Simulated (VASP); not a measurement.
Crystal: S.

```
CELL_PARAMETERS angstrom
0.00000 3.16306 3.16306
3.16306 0.00000 3.16306
3.16306 3.16306 0.00000
ATOMIC_POSITIONS crystal
S 0.50000 0.50000 0.50000
S 0.75000 0.75000 0.75000
```

This isn't the form of S at room conditions, which is orthorhombic, of S8 rings.

| Item | Value |
| --- | --- |
| Program | VASP 6.6.1 |
| Task | relaxation of cell and atoms |
| Functional | PBE |
| Potentials or basis | VASP PAW PBE potentials, release 64 (S) |
| Cutoff | 500 eV |
| k mesh | 6 × 6 × 6 |
| Occupations | gaussian, width 0.1 eV |
| Spin | no spin polarisation |

At the start: pressure -7.2 GPa; volume 31.65 Å³/atom.

**Question.** How do energy, volume and symmetry change on relaxing?

**Answer.** Over 4 steps the energy falls by 207.5 meV/atom and the volume is 24.11 Å³/atom (-23.8 %); space group Fd-3m (No. 227, to 0.1 Å) before and after.

The path:
```
step  energy change (eV)  largest force (eV/Å)  pressure (GPa)  volume (Å³)
   1              0.0000                0.0000           -7.20        63.29
   2             -0.3948                0.0000           -2.16        51.14
   3             -0.4142                0.0000           -0.43        48.77
   4             -0.4150                0.0000            0.00        48.22
```

Final structure:
```xyz
2
Lattice="0.0000 2.8890 2.8890 2.8890 0.0000 2.8890 2.8890 2.8890 0.0000" Properties=species:S:1:pos:R:3 pbc="T T T"
S     2.8890    2.8890    2.8890
S     4.3335    4.3335    4.3335
```

Caveat: the volume moved by over 15 % at a fixed basis, so the end points are rough.

Timing: the PBE cell relaxation behind this (2 atoms in its input) took 45 s (wall time) on one MPI rank of Intel Xeon 8259CL. Command: `mpirun -np 1 vasp_std > vasp.out`. The host was shared with other jobs, which can slow a run.
